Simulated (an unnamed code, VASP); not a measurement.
# One calculation of Be3ZnSe4, two programs

```
CELL_PARAMETERS angstrom
5.32286 0.00165 0.00182
0.00162 5.32042 -0.00133
-2.66036 -2.66248 5.30029
ATOMIC_POSITIONS crystal
Be 0.50012 0.50042 0.00013
Be 0.24976 0.74921 0.49981
Be 0.75003 0.24943 0.49992
Zn 0.99998 0.00033 0.99977
Se 0.13557 0.13547 0.73701
Se 0.60208 0.60177 0.73686
Se 0.86440 0.39836 0.26318
Se 0.39804 0.86498 0.26332
```

Change from the starting cell: cell x1, atoms moved at random (sigma 0.1 Å) and cell strained at random (1.5 %), then relaxed without symmetry.

Alike in both runs: functional PBE; k mesh 4 × 4 × 4; occupations gaussian, width 0.1 eV; no spin polarisation.

The unnamed code relaxed the structure, and its values are those at the end. VASP's run is a single point on that final structure, the one shown.

|  | VASP | unnamed code |
| --- | --- | --- |
| version | VASP 6.6.1 | unnamed code |
| potentials or method | VASP PAW PBE potentials, release 64 (Be, Zn, Se) | scalar-relativistic, plane waves, PAW |
| plane-wave cutoff (eV) | 520 | 420 |
| valence electrons in the cell | 42 | 82 |

The unnamed code gave:

| Property | Result |
| --- | --- |
| gap on the k mesh at the Fermi level (eV) | 2.73 |
| least direct gap on the mesh (eV) | 2.73 |
| pressure (GPa) | 0.0 |
| rms of the force components (eV/Å) | 0.009 |

Question: Which values does VASP return?

Answer: gap on the k mesh at the Fermi level (eV): 2.72; least direct gap on the mesh (eV): 2.72; pressure (GPa): 0.2; rms of the force components (eV/Å): 0.008.

VASP's potentials hold 42 valence electrons a cell and the unnamed code's 82, so a difference there can come from the potentials and not from the codes.

Cost of the runs:

- unnamed code: 67 s of wall time on 1 thread of an Intel Xeon 6975P-C (Granite Rapids), started by `dft run input.yaml --threads 1 --pin off --max-ram 2560MiB --backend cpu --events-out ev --progress --plain --runs-dir out`.

Each run was timed once on a shared host, so it is rough. The unnamed code's time covers its whole relaxation, of 5 steps. The unnamed code was a development build. These times show the scale of the cost.
